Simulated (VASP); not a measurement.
Set up this calculation in VASP 6.6.1, as the native input.

```yaml
Task: single point
Functional: PBE
Potentials_or_basis: VASP PAW PBE potentials, release 64 (H, C, B)
Cutoff: 520 eV
k_mesh: 3 × 3 × 1
Occupations: gaussian, width 0.02 eV
Spin: no spin polarisation
Dipole_correction: no
Further_INCAR_settings: LREAL = Auto; ALGO = Normal; EDIFF = 1e-07; NBANDS = 69
```

The structure of BH11C20 lies in POSCAR:

```
BH11C20
1.0
    5.0487420000      0.0000000000      0.0000000000
    0.0000000000      5.0487420000      0.0000000000
    0.0000000000      0.0000000000     15.1647000000
H C B
11 20 1
Direct
    0.4277867635      0.0000000000      0.0659426167
    0.0722132365      0.0000000000      0.0659426167
    0.9277867635      0.0000000000      0.0659426167
    0.5722132365      0.0000000000      0.0659426167
    0.4277867635      0.5000000000      0.0659426167
    0.0722132365      0.5000000000      0.0659426167
    0.9277867635      0.5000000000      0.0659426167
    0.5722132365      0.5000000000      0.0659426167
    0.9629697853      0.6702354765      0.4630552533
    0.8158370937      0.9667776646      0.4110114938
    0.5545280389      0.7105522524      0.4638321233
    0.2500000990      0.0000000000      0.1077963956
    0.7500000990      0.0000000000      0.1077963956
    0.2500000990      0.5000000000      0.1077963956
    0.7500000990      0.5000000000      0.1077963956
    0.2500000990      0.2500000990      0.1666501810
    0.7500000990      0.2500000990      0.1666501810
    0.2500000990      0.7500000990      0.1666501810
    0.7500000990      0.7500000990      0.1666501810
   -0.0044104056      0.2512320891      0.2208511873
    0.5074594820      0.2489980672      0.2218277975
    0.0026303582      0.7507656363      0.2303791700
    0.5001552862      0.7495924727      0.2311343449
    0.0015227556      0.0186402870      0.2860654678
    0.5072406156      0.0148797463      0.2890831339
   -0.0009958916      0.4856778184      0.2864221514
    0.5045670783      0.4839354041      0.2866731950
    0.2527530620      0.1133119894      0.3317500511
    0.7611159374      0.0712642872      0.3440458433
    0.2516036668      0.3884163619      0.3306231577
    0.7519435535      0.4412940887      0.3439003739
    0.7519397901      0.6316159550      0.4281485291
```

The input as run:

INCAR

```
PREC = Accurate
ENCUT = 520
EDIFF = 1E-7
ISMEAR = 0
SIGMA = 0.02
LREAL = Auto
LASPH = T
NELM = 60
ALGO = Normal
ISIF = 2
LWAVE = F
LCHARG = F
GGA = PE
NBANDS = 69
```

KPOINTS

```
regular mesh
0
Gamma
  3 3 1
```

Potentials or basis: VASP PAW PBE potentials, release 64 (H, C, B).

Run with:

```console
$ cat potpaw_PBE.64/H/POTCAR potpaw_PBE.64/C/POTCAR potpaw_PBE.64/B/POTCAR > POTCAR
$ mpirun -np 1 vasp_std > vasp.out
```

Results of the run:

```yaml
Largest_force: 8.863 eV/Å
Band_gap_on_the_k_mesh: 1.13 eV
```

Caveat: there is no dipole correction, which matters where the two faces differ.

Wall time 3.2 min on 1 thread of Intel(R) Xeon(R) 6975P-C (Granite Rapids), with other jobs on the host, peak memory 0.48 GiB.
